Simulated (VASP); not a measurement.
# CoO (P-3m1) in VASP: single point with PBE+U

Aim: the single point of CoO with PBE+U.

Program: VASP 6.6.1. These are calculated values, not measurements. Logs are shortened: lines on timing, memory, paths and dates and some standing lists are left out, and cuts for length are marked.

## Step 1: The cell of the first run

The structure is trigonal, space group P-3m1 (No. 164). The conventional cell has a = 2.972 Å, b = 2.972 Å, c = 5.017 Å, α = 90.00°, β = 90.00°, γ = 120.00°. Within 2.8 Å of Co (site symmetry -3m) lie 6 O at 2.11 Å and 2 Co at 2.51 Å. Within 2.8 Å of Co (site symmetry -3m) lie 6 O at 2.14 Å and 2 Co at 2.51 Å. O (site symmetry 3m) has 6 Co at 2.11 to 2.14 Å within 2.8 Å.

## Step 2: Single point, PBE+U, collinear spin, ferromagnetic start

INCAR

```
SYSTEM = CoO
PREC     = Accurate       ! precision mode
ENCUT    = 700            ! plane-wave cutoff, eV
EDIFF    = 1E-6           ! SCF threshold, eV
ISMEAR   = 0              ! smearing method
SIGMA    = 0.05           ! smearing width, eV
LREAL    = .FALSE.        ! projectors in reciprocal space
LASPH    = .TRUE.         ! aspherical terms in the spheres
NELM     = 200            ! most SCF steps
ALGO     = Normal         ! electronic algorithm
ISIF     = 2              ! what is computed and relaxed
LWAVE    = .FALSE.        ! write WAVECAR
LCHARG   = .FALSE.        ! write CHGCAR
ISPIN    = 2              ! spin polarisation
MAGMOM   = 1.48 2.68 0 0  ! initial moments
LORBIT   = 11             ! projections on sites
LMAXMIX  = 4              ! l up to which the mixer works
LDAU     = .TRUE.         ! DFT+U
LDAUTYPE = 2            
LDAUL    = 2 -1           ! shell
LDAUU    = 3.3 0          ! U, eV
LDAUJ    = 0 0          
LDAUPRINT= 1            
GGA      = PE             ! functional
NBANDS   = 35             ! bands
GGA_COMPAT= .FALSE.
```

KPOINTS

```
regular mesh
0
G
  6 6 4
  0 0 0
```

POSCAR

```
CoO
1.0
    2.9716444736      0.0000000000      0.0000000000
   -1.4858222368      2.5735196052      0.0000000000
    0.0000000000      0.0000000000      5.0171135671
Co O
2 2
Direct
    0.0000000000      0.0000000000      0.0000000000
    0.0000000000      0.0000000000      0.5000000000
    0.3333333333      0.6666666667      0.2454700019
    0.6666666667      0.3333333333      0.7545299981
```

Potentials or basis: VASP PAW PBE potentials, release 64 (Co_sv, O).

The run is started by

```console
cat potpaw_PBE.64/Co_sv/POTCAR potpaw_PBE.64/O/POTCAR > POTCAR
mpirun -np 1 vasp_std > vasp.out
```

OUTCAR:

```text
SYSTEM = CoO
   PREC = Accurate
   ENCUT = 700
   EDIFF = 1E-6
   ISMEAR = 0
   LREAL = .FALSE.
   LASPH = .TRUE.
   NELM = 200
   ISIF = 2
   ISPIN = 2
   LORBIT = 11
   GGA = PE

 ion  position               nearest neighbor table
   1  0.000  0.000  0.000-   3 2.11   4 2.11   4 2.11   3 2.11   4 2.11   3 2.11   2 2.51   2 2.51

   2  0.000  0.000  0.500-   3 2.14   4 2.14   4 2.14   3 2.14   4 2.14   3 2.14   1 2.51   1 2.51

   3  0.333  0.667  0.245-   1 2.11   1 2.11   1 2.11   2 2.14   2 2.14   2 2.14
   4  0.667  0.333  0.755-   1 2.11   1 2.11   1 2.11   2 2.14   2 2.14   2 2.14

  LATTYP: Found a hexagonal cell.
 ALAT       =     2.9716444736
 C/A-ratio  =     1.6883290083

  Lattice vectors:

 A1 = (   2.9716444736,   0.0000000000,   0.0000000000)
 A2 = (  -1.4858222368,   2.5735196052,   0.0000000000)
 A3 = (   0.0000000000,   0.0000000000,   5.0171135671)

Analysis of symmetry for initial positions (statically):
=====================================================================
 Subroutine PRICEL returns:
 Original cell was already a primitive cell.

 Routine SETGRP: Setting up the symmetry group for a
 hexagonal supercell.

 Subroutine GETGRP returns: Found 12 space group operations
 (whereof 12 operations were pure point group operations)
 out of a pool of 24 trial point group operations.

The static configuration has the point symmetry D_3d.

Analysis of symmetry for dynamics (positions and initial velocities):
=====================================================================
 Subroutine PRICEL returns:
 Original cell was already a primitive cell.

 Routine SETGRP: Setting up the symmetry group for a
 hexagonal supercell.

 Subroutine GETGRP returns: Found 12 space group operations
 (whereof 12 operations were pure point group operations)
 out of a pool of 24 trial point group operations.

The dynamic configuration has the point symmetry D_3d.

Analysis of structural, dynamic, and magnetic symmetry:
=====================================================================
 Subroutine PRICEL returns:
 Original cell was already a primitive cell.

 Routine SETGRP: Setting up the symmetry group for a
 hexagonal supercell.

 Subroutine GETGRP returns: Found 12 space group operations
 (whereof 12 operations were pure point group operations)
 out of a pool of 24 trial point group operations.

The overall configuration has the point symmetry D_3d.

 Subroutine INISYM returns: Found 12 space group operations
 (whereof 12 operations are pure point group operations),
 and found     1 'primitive' translations

----------------------------------------------------------------------------------------

                                     Primitive cell

  volume of cell :      38.3688

  direct lattice vectors                    reciprocal lattice vectors
     2.971644474  0.000000000  0.000000000     0.336514011  0.194286455  0.000000000
    -1.485822237  2.573519605  0.000000000     0.000000000  0.388572909  0.000000000
     0.000000000  0.000000000  5.017113567     0.000000000  0.000000000  0.199317792

  length of vectors
     2.971644474  2.971644474  5.017113567     0.388572909  0.388572909  0.199317792

  position of ions in fractional coordinates (direct lattice)
     0.000000000  0.000000000  0.000000000
     0.000000000  0.000000000  0.500000000
     0.333333333  0.666666667  0.245470002
     0.666666667  0.333333333  0.754529998

[... 145 lines left out ...]
  o =  0.8911  v =  0.0000  0.0000  0.0000  0.0000  0.0000  0.6894  0.0000  0.0000  0.7244 -0.0000      0.0000  0.0000  0.0000  0.0000  0.0000  0.0000  0.0000  0.0000  0.0000  0.0000
  o =  0.8911  v =  0.0000  0.0000  0.0000  0.0000  0.0000  0.0000  0.7244  0.0000 -0.0000  0.6894      0.0000  0.0000  0.0000  0.0000  0.0000  0.0000  0.0000  0.0000  0.0000  0.0000
  o =  0.9207  v = -0.8188  0.0000 -0.0000 -0.5741 -0.0000  0.0000  0.0000  0.0000  0.0000  0.0000      0.0000  0.0000  0.0000  0.0000  0.0000  0.0000  0.0000  0.0000  0.0000  0.0000
  o =  0.9207  v =  0.0000  0.5741 -0.0000 -0.0000  0.8188  0.0000  0.0000  0.0000  0.0000  0.0000      0.0000  0.0000  0.0000  0.0000  0.0000  0.0000  0.0000  0.0000  0.0000  0.0000
  o =  0.9237  v =  0.0000  0.0000  1.0000 -0.0000  0.0000  0.0000  0.0000  0.0000  0.0000  0.0000      0.0000  0.0000  0.0000  0.0000  0.0000  0.0000  0.0000  0.0000  0.0000  0.0000
  o =  0.9552  v =  0.5741  0.0000 -0.0000 -0.8188 -0.0000  0.0000  0.0000  0.0000  0.0000  0.0000      0.0000  0.0000  0.0000  0.0000  0.0000  0.0000  0.0000  0.0000  0.0000  0.0000
  o =  0.9552  v =  0.0000  0.8188 -0.0000 -0.0000 -0.5741  0.0000  0.0000  0.0000  0.0000  0.0000      0.0000  0.0000  0.0000  0.0000  0.0000  0.0000  0.0000  0.0000  0.0000  0.0000

atom =   2  type =  1  l = 2

 onsite density matrix

spin component  1

  0.9309  0.0000  0.0000  0.0157 -0.0000
  0.0000  0.9434  0.0000 -0.0000  0.0157
  0.0000  0.0000  0.9241  0.0000  0.0000
  0.0157 -0.0000  0.0000  0.9434  0.0000
 -0.0000  0.0157  0.0000  0.0000  0.9309

spin component  2

  0.4794  0.0000 -0.0000 -0.3965  0.0000
  0.0000  0.5129 -0.0000  0.0000 -0.3965
 -0.0000 -0.0000  0.0685  0.0000  0.0000
 -0.3965  0.0000  0.0000  0.5129  0.0000
  0.0000 -0.3965  0.0000  0.0000  0.4794

 occupancies and eigenvectors

  o =  0.0685  v =  0.0000  0.0000  0.0000  0.0000  0.0000  0.0000  0.0000 -1.0000  0.0000  0.0000      0.0000  0.0000  0.0000  0.0000  0.0000  0.0000  0.0000  0.0000  0.0000  0.0000
  o =  0.0993  v =  0.0000  0.0000  0.0000  0.0000  0.0000 -0.7219  0.0000  0.0000 -0.6920  0.0000      0.0000  0.0000  0.0000  0.0000  0.0000  0.0000  0.0000  0.0000  0.0000  0.0000
  o =  0.0993  v =  0.0000  0.0000  0.0000  0.0000  0.0000  0.0000  0.6920  0.0000  0.0000  0.7219      0.0000  0.0000  0.0000  0.0000  0.0000  0.0000  0.0000  0.0000  0.0000  0.0000
  o =  0.8930  v =  0.0000  0.0000  0.0000  0.0000  0.0000 -0.6920 -0.0000  0.0000  0.7219  0.0000      0.0000  0.0000  0.0000  0.0000  0.0000  0.0000  0.0000  0.0000  0.0000  0.0000
  o =  0.8930  v =  0.0000  0.0000  0.0000  0.0000  0.0000  0.0000 -0.7219  0.0000 -0.0000  0.6920      0.0000  0.0000  0.0000  0.0000  0.0000  0.0000  0.0000  0.0000  0.0000  0.0000
  o =  0.9203  v = -0.8278  0.0000  0.0000  0.5610 -0.0000  0.0000  0.0000  0.0000  0.0000  0.0000      0.0000  0.0000  0.0000  0.0000  0.0000  0.0000  0.0000  0.0000  0.0000  0.0000
  o =  0.9203  v =  0.0000  0.5610  0.0000 -0.0000 -0.8278  0.0000  0.0000  0.0000  0.0000  0.0000      0.0000  0.0000  0.0000  0.0000  0.0000  0.0000  0.0000  0.0000  0.0000  0.0000
  o =  0.9241  v =  0.0000 -0.0000  1.0000 -0.0000  0.0000  0.0000  0.0000  0.0000  0.0000  0.0000      0.0000  0.0000  0.0000  0.0000  0.0000  0.0000  0.0000  0.0000  0.0000  0.0000
  o =  0.9541  v = -0.5610  0.0000 -0.0000 -0.8278  0.0000  0.0000  0.0000  0.0000  0.0000  0.0000      0.0000  0.0000  0.0000  0.0000  0.0000  0.0000  0.0000  0.0000  0.0000  0.0000
  o =  0.9541  v =  0.0000 -0.8278 -0.0000  0.0000 -0.5610  0.0000  0.0000  0.0000  0.0000  0.0000      0.0000  0.0000  0.0000  0.0000  0.0000  0.0000  0.0000  0.0000  0.0000  0.0000

 number of electron      45.9999997 magnetization       5.9775575

 Free energy of the ion-electron system (eV)
  ---------------------------------------------------
  ext. energy  EPLUGINS =         0.00000000
  ---------------------------------------------------
  free energy    TOTEN  =       -23.07797906 eV

  energy without entropy =      -23.07728382  energy(sigma->0) =      -23.07763144

 E-fermi :   8.4982     XC(G=0): -12.6433

 val. band max:        8.4887460716   @ k =   0.5000  -0.0000   0.0000
 cond. band min:       8.5426639635   @ k =   0.1667  -0.0000   0.0000
 fundamental gap:      0.0539178918
 Fermi energy:         8.4981608902

 spin component 1

 k-point     1 :       0.0000    0.0000    0.0000
  band No.  band energies     occupation
      1     -88.0811      1.00000
      2     -87.9340      1.00000
      3     -51.9498      1.00000
      4     -51.7388      1.00000
      5     -51.0554      1.00000
      6     -51.0554      1.00000
[... 901 lines left out ...]
     34      23.8196      0.00000
     35      29.1622      0.00000
 Fermi energy:         8.4981608902

 spin component 2

 k-point     1 :       0.0000    0.0000    0.0000
  band No.  band energies     occupation
      1     -84.8420      1.00000
      2     -84.6913      1.00000
      3     -48.4565      1.00000
      4     -48.2355      1.00000
      5     -48.0602      1.00000
      6     -48.0602      1.00000
[... 901 lines left out ...]
     34      25.1358      0.00000
     35      29.7570      0.00000

------------------------ aborting loop because EDIFF is reached ----------------------------------------

  FORCE on cell =-STRESS in cart. coord.  units (eV):
  Direction    XX          YY          ZZ          XY          YZ          ZX
  --------------------------------------------------------------------------------------
  -------------------------------------------------------------------------------------
  Total        0.9362720      0.9362720      4.7598376      0.0000000      0.0000000      0.0000000
  in kB       39.0961834     39.0961834    198.7579247      0.0000000      0.0000000      0.0000000
  external PRESSURE =      92.3167638 kB  Pullay stress =       0.0000000 kB

 VOLUME and BASIS-vectors are now :
 -----------------------------------------------------------------------------
  energy-cutoff  :      700.00
  volume of cell :       38.37
      direct lattice vectors                 reciprocal lattice vectors
     2.971644474  0.000000000  0.000000000     0.336514011  0.194286455  0.000000000
    -1.485822237  2.573519605  0.000000000     0.000000000  0.388572909  0.000000000
     0.000000000  0.000000000  5.017113567     0.000000000  0.000000000  0.199317792

 POSITION                                       TOTAL-FORCE (eV/Angst)
 -----------------------------------------------------------------------------------
      0.00000      0.00000      0.00000         0.000000      0.000000      0.000000
      0.00000      0.00000      2.50856         0.000000      0.000000      0.000000
     -0.00000      1.71568      1.23155        -0.000000      0.000000      0.362399
      1.48582      0.85784      3.78556         0.000000     -0.000000     -0.362399
 -----------------------------------------------------------------------------------
    total drift:                               -0.000000      0.000000      0.000000

  FREE ENERGIE OF THE ION-ELECTRON SYSTEM (eV)
  ---------------------------------------------------
  free  energy   TOTEN  =       -23.0779790608 eV

  energy  without entropy=      -23.0772838232  energy(sigma->0) =      -23.07763144

 total charge

# of ion       s       p       d       tot
------------------------------------------
    1        2.156   6.078   6.704  14.938
    2        2.152   6.073   6.699  14.925
    3        1.548   3.459   0.000   5.007
    4        1.548   3.459   0.000   5.007
--------------------------------------------------
tot          7.403  19.070  13.403  39.877

 magnetization (x)

# of ion       s       p       d       tot
------------------------------------------
    1        0.011   0.010   2.616   2.636
    2        0.011   0.010   2.615   2.636
    3        0.027   0.225   0.000   0.251
    4        0.027   0.225   0.000   0.251
--------------------------------------------------
tot          0.075   0.469   5.231   5.775
```

Run time: 85 s. Hardware: 1 thread of AMD EPYC 9R45 (Zen 5), shared host; peak memory 0.22 GiB.

What came out:

* Free energy: -23.0780 eV
* Pressure: 9.2 GPa
* Largest force: 0.362 eV/Å
* Band gap on the k mesh: zero (filled and empty bands overlap)
* Net moment: 5.98 μB per cell
* Site moments: Co +2.64; O +0.25 μB
* Valence electrons inside the program's atomic spheres: Co 14.94, 14.93; O 5.01

Forces in eV/Å, atoms in the order of the input:
```
Co   0.000  0.000  0.000
Co   0.000  0.000  0.000
O    0.000  0.000  0.362
O    0.000  0.000 -0.362
```

Stress tensor (GPa, compression positive):
```
 3.91  0.00  0.00
 0.00  3.91  0.00
 0.00  0.00 19.88
```

Levels at points of the mesh, in eV from the Fermi level:
Spin up:
```csv
k point,band 22,band 23,band 24,band 25,band 26,band 27,band 28,band 29,band 30,band 31
"(0.00, 0.00, 0.00)",-2.63,-2.38,-2.38,-0.03,-0.03,1.54,5.69,9.63,14.80,14.80
"(0.50, 0.00, 0.00)",-2.88,-2.51,-2.30,-0.38,-0.01,6.37,8.19,8.83,10.39,11.05
"(0.00, 0.00, 0.50)",-3.15,-1.00,-1.00,-0.81,-0.81,4.12,4.32,11.47,11.91,16.16
"(0.50, 0.00, 0.50)",-2.59,-1.40,-1.35,-1.26,-1.12,6.26,6.27,10.13,10.23,12.44
```
Spin down:
```
           k point  band 16  band 17  band 18  band 19  band 20  band 21  band 22  band 23  band 24  band 25
(0.00, 0.00, 0.00)    -1.95    -1.93    -1.93    -1.23    -1.23    -0.29     2.12     2.12     2.17     3.27
(0.50, 0.00, 0.00)    -3.14    -1.91    -1.50    -0.88    -0.43     1.18     2.66     2.67     2.96     4.08
(0.00, 0.00, 0.50)    -2.89    -1.64    -1.64    -1.50    -1.50     1.18     1.36     3.15     3.15     3.40
(0.50, 0.00, 0.50)    -3.76    -1.66    -1.49    -0.65    -0.49     1.88     1.99     3.19     3.28     3.40
```

Eigenvalues of the final occupation matrices:
```
    site  spin  trace               eigenvalues
site 1 d     1   4.68  0.92 0.92 0.92 0.96 0.96
site 1 d     2   2.05  0.07 0.10 0.10 0.89 0.89
site 2 d     1   4.67  0.92 0.92 0.92 0.95 0.95
site 2 d     2   2.05  0.07 0.10 0.10 0.89 0.89
```

Caveat: the k points lie up to 0.41 Å⁻¹ apart.

The gap in the log of VASP goes by the Fermi energy; the results here count the filled bands.